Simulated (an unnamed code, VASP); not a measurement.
## One calculation of NaHfO, two programs

```
Na Hf O
1.0
     3.78046    0.00000    0.00000
    -1.89023    3.27397    0.00000
     0.00000    0.00000    4.50469
Na Hf O
1 1 1
Direct
  0.00000 0.00000 0.00000
  0.66667 0.33333 0.50000
  0.33333 0.66667 0.50000
```

Change from the starting cell: species swapped into the BaCuGe type (P-6m2, No. 187).

Alike in both runs: task relaxation of cell and atoms; functional PBE; k mesh 12 × 12 × 10; occupations gaussian, width 0.1 eV; no spin polarisation.

|  | VASP | unnamed code |
| --- | --- | --- |
| version | VASP 6.6.1 | unnamed code |
| potentials or method | VASP PAW PBE potentials, release 64 (Na_pv, Hf_pv, O), cutoff 600 eV | scalar-relativistic, plane waves, PAW |
| valence electrons in the cell | 23 | 41 |

|  | VASP | unnamed code | unnamed code less VASP |
| --- | --- | --- | --- |
| gap on the k mesh at the Fermi level, each at its own relaxed structure (eV) | none | none | - |
| relaxed volume (Å³/atom) | 21.45 | 22.47 | +1.022 |
| relaxed cell length with the largest relative difference (Å) | 5.961 | 6.219 | +0.2575 |

A gap of «none» marks a metal or a gap that the smearing closes. VASP's potentials hold 23 valence electrons a cell and the unnamed code's 41, so a difference there can come from the potentials and not from the codes.

Neither program's run includes spin-orbit coupling. Noted on VASP's run: the volume moved by over 15 %.

Run times:

- unnamed code: 278 s of wall time on 1 thread of an Intel Xeon Gold 6455B (Sapphire Rapids), started by `dft run input.yaml --threads 1 --pin off --max-ram 2560MiB --backend cpu --events-out ev --progress --plain --runs-dir out`.

Each run was timed once on a shared host, so it is rough. The unnamed code's time covers its whole relaxation, of 18 steps. The unnamed code was a development build.
